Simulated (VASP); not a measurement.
# Pb (Fm-3m) in VASP: single point with LDA

Aim: the single point of Pb with LDA.

Program: VASP 6.6.1. These are calculated values, not measurements. Logs are shortened: lines on timing, memory, paths and dates and some standing lists are left out, and cuts for length are marked.

## Step 1: The cell of the first run

Symmetry: Fm-3m, No. 225, cubic system. The conventional cell has a = 4.887 Å, b = 4.887 Å, c = 4.887 Å, α = 90.00°, β = 90.00°, γ = 90.00°. Within 4.5 Å of Pb (site symmetry m-3m) lie 12 Pb at 3.46 Å.

## Step 2: Single point, LDA

Contents of INCAR:

```
PREC = Accurate ; ENCUT = 500
EDIFF = 1E-6 ; ISMEAR = -1
SIGMA = 0.15 ; LREAL = F
LASPH = T ; NELM = 120
ALGO = Normal ; ISIF = 2
LWAVE = F ; LCHARG = F
NBANDS = 13 ; GGA_COMPAT = F
```

Contents of KPOINTS:

```
regular mesh
0
Gamma
  12 12 12
```

Contents of POSCAR:

```
Pb
1.0
    0.0000000000      2.4436766824      2.4436766824
    2.4436766824      0.0000000000      2.4436766824
    2.4436766824      2.4436766824      0.0000000000
Pb
1
Direct
    0.0000000000      0.0000000000      0.0000000000
```

Potentials or basis: VASP PAW LDA potentials, release 64 (Pb_d).

The run is started by

```
$ cat potpaw_LDA.64/Pb_d/POTCAR > POTCAR
$ mpirun -np 1 vasp_std > vasp.out
```

OUTCAR:

```text
PREC = Accurate
   ENCUT = 500
   EDIFF = 1E-6
   ISMEAR = -1
   LREAL = F
   LASPH = T
   NELM = 120
   ISIF = 2

 ion  position               nearest neighbor table
   1  0.000  0.000  0.000-

  LATTYP: Found a face centered cubic cell.
 ALAT       =     4.8873533648

  Lattice vectors:

 A1 = (   0.0000000000,   2.4436766824,   2.4436766824)
 A2 = (   2.4436766824,   0.0000000000,   2.4436766824)
 A3 = (   2.4436766824,   2.4436766824,   0.0000000000)

Analysis of symmetry for initial positions (statically):
=====================================================================
 Subroutine PRICEL returns:
 Original cell was already a primitive cell.

 Routine SETGRP: Setting up the symmetry group for a
 face centered cubic supercell.

 Subroutine GETGRP returns: Found 48 space group operations
 (whereof 48 operations were pure point group operations)
 out of a pool of 48 trial point group operations.

The static configuration has the point symmetry O_h .

Analysis of symmetry for dynamics (positions and initial velocities):
=====================================================================
 Subroutine PRICEL returns:
 Original cell was already a primitive cell.

 Routine SETGRP: Setting up the symmetry group for a
 face centered cubic supercell.

 Subroutine GETGRP returns: Found 48 space group operations
 (whereof 48 operations were pure point group operations)
 out of a pool of 48 trial point group operations.

The dynamic configuration has the point symmetry O_h .

 Subroutine INISYM returns: Found 48 space group operations
 (whereof 48 operations are pure point group operations),
 and found     1 'primitive' translations

----------------------------------------------------------------------------------------

                                     Primitive cell

  volume of cell :      29.1851

  direct lattice vectors                    reciprocal lattice vectors
     0.000000000  2.443676682  2.443676682    -0.204609719  0.204609719  0.204609719
     2.443676682  0.000000000  2.443676682     0.204609719 -0.204609719  0.204609719
     2.443676682  2.443676682  0.000000000     0.204609719  0.204609719 -0.204609719

  length of vectors
     3.455880706  3.455880706  3.455880706     0.354394430  0.354394430  0.354394430

  position of ions in fractional coordinates (direct lattice)
     0.000000000  0.000000000  0.000000000

  ion indices of the primitive-cell ions
   primitive index   ion index
                 1           1
[... 79 lines left out ...]
   ISYM   =      2    0-nonsym 1-usesym 2-fastsym
   POTIM  = 0.5000    time-step for ionic-motion
   TEBEG  =    0.0;   TEEND  =   0.0 temperature during run
   PSTRESS=    0.0 pullay stress
   NELECT =      14.0000    total number of electrons
   NUPDOWN=      -1.0000    fix difference up-down
   EMIN   =  10.00;   EMAX   =-10.00  energy-range for DOS
   EFERMI =   0.00;   METHOD = LEGACY
   ISMEAR =    -1;   SIGMA  =   0.15  broadening in eV -4-tet -1-fermi 0-gaus
   EFERMI_NEDOS =   21; number of points for ismear=-14 and -15
   IALGO  =     38    algorithm
   IMIX   =      4    mixing-type and parameters
     AMIX     =   0.40;   BMIX     =  1.00
     AMIX_MAG =   1.60;   BMIX_MAG =  1.00
  volume/ion in A,a.u.               =      29.19       196.95
  Fermi-wavevector in a.u.,A,eV,Ry     =   1.281535  2.421750 22.345279  1.642332
  Thomas-Fermi vector in A             =   2.413899
   LORBIT       =      0    0 simple, 1 ext, 2 COOP (PROOUT), +10 PAW based schemes
   GGA     = CA    functional components
   LHFCALC =     F    Hartree Fock is set to
   AEXX    =    0.0000 exact exchange contribution
   IVDW    =     0    specifies the selected vdW correction
   LEPSILON=     F    determine dielectric tensor
   LRPA    =     F    only Hartree local field effects (RPA)
 non-spin polarized calculation
  energy-cutoff  :      500.00
  volume of cell :       29.19
 maximum number of plane-waves:       754
 NGX is ok and might be reduce to    28

 number of electron      13.9999999 magnetization

 Free energy of the ion-electron system (eV)
  ---------------------------------------------------
  ext. energy  EPLUGINS =         0.00000000
  ---------------------------------------------------
  free energy    TOTEN  =        -4.26666303 eV

  energy without entropy =       -4.22090078  energy(sigma->0) =       -4.24378191

 E-fermi :   7.4777     XC(G=0): -10.6384

 val. band max:        7.4451365028   @ k =  -0.3333   0.3333   0.1667
 cond. band min:       7.4788470940   @ k =  -0.1667   0.2500   0.0833
 fundamental gap:      0.0337105911
 Fermi energy:         7.4777241168

 k-point     1 :       0.0000    0.0000    0.0000
  band No.  band energies     occupation
      1      -9.5896      2.00000
      2      -9.5896      2.00000
      3      -9.5896      2.00000
      4      -9.4293      2.00000
      5      -9.4293      2.00000
      6      -4.5836      2.00000
      7      15.1014      0.00000
      8      15.1014      0.00000
      9      15.1014      0.00000
     10      17.2945      0.00000
     11      19.4068      0.00000
     12      20.2487      0.00000
     13      20.2487      0.00000
[... 354 lines left out ...]
  band No.  band energies     occupation
      1      -9.6147      2.00000
      2      -9.5516      2.00000
      3      -9.5090      2.00000
      4      -9.3391      2.00000
      5      -9.2978      2.00000
      6      -0.4483      2.00000
      7       3.7450      2.00000
      8       9.7486      0.00000
      9      12.3202      0.00000
     10      15.4473      0.00000
     11      19.7059      0.00000
     12      20.4309      0.00000
     13      22.8677      0.00000

 [... further k-points ...]

------------------------ aborting loop because EDIFF is reached ----------------------------------------

  FORCE on cell =-STRESS in cart. coord.  units (eV):
  Direction    XX          YY          ZZ          XY          YZ          ZX
  --------------------------------------------------------------------------------------
  -------------------------------------------------------------------------------------
  Total        0.0071769      0.0071769      0.0071769      0.0000000     -0.0000000     -0.0000000
  in kB        0.3939926      0.3939926      0.3939926      0.0000000     -0.0000000     -0.0000000
  external PRESSURE =       0.3939926 kB  Pullay stress =       0.0000000 kB

 VOLUME and BASIS-vectors are now :
 -----------------------------------------------------------------------------
  energy-cutoff  :      500.00
  volume of cell :       29.19
      direct lattice vectors                 reciprocal lattice vectors
     0.000000000  2.443676682  2.443676682    -0.204609719  0.204609719  0.204609719
     2.443676682  0.000000000  2.443676682     0.204609719 -0.204609719  0.204609719
     2.443676682  2.443676682  0.000000000     0.204609719  0.204609719 -0.204609719

 POSITION                                       TOTAL-FORCE (eV/Angst)
 -----------------------------------------------------------------------------------
      0.00000      0.00000      0.00000         0.000000      0.000000     -0.000000
 -----------------------------------------------------------------------------------
    total drift:                               -0.000000     -0.000000     -0.000000

  FREE ENERGIE OF THE ION-ELECTRON SYSTEM (eV)
  ---------------------------------------------------
  free  energy   TOTEN  =        -4.2666630343 eV

  energy  without entropy=       -4.2209007833  energy(sigma->0) =       -4.24378191
```

Run time: 17 s. Hardware: 1 thread of Intel Xeon (Emerald Rapids), shared host; peak memory 0.16 GiB.

Results:

```
Free energy            : -4.2667 eV
Pressure               : 0.0 GPa
Band gap on the k mesh : zero (bands 7 and 8 overlap by 9.28 eV)
```

Levels at points of the mesh, in eV from the Fermi level:
| k point | band 5 | band 6 | band 7 | band 8 | band 9 | band 10 |
| --- | --- | --- | --- | --- | --- | --- |
| (0.00, 0.00, 0.00) | -16.91 | -12.06 | 7.62 | 7.62 | 7.62 | 9.82 |
| (0.50, 0.00, 0.00) | -16.76 | -8.21 | -4.42 | 5.70 | 5.70 | 9.30 |
| (0.50, 0.50, 0.00) | -16.72 | -6.72 | -3.46 | 2.02 | 2.02 | 5.55 |

Caveat: spin-orbit coupling is left out, which moves the levels of the heavy elements.

The gap in the log of VASP goes by the Fermi energy; the results here count the filled bands.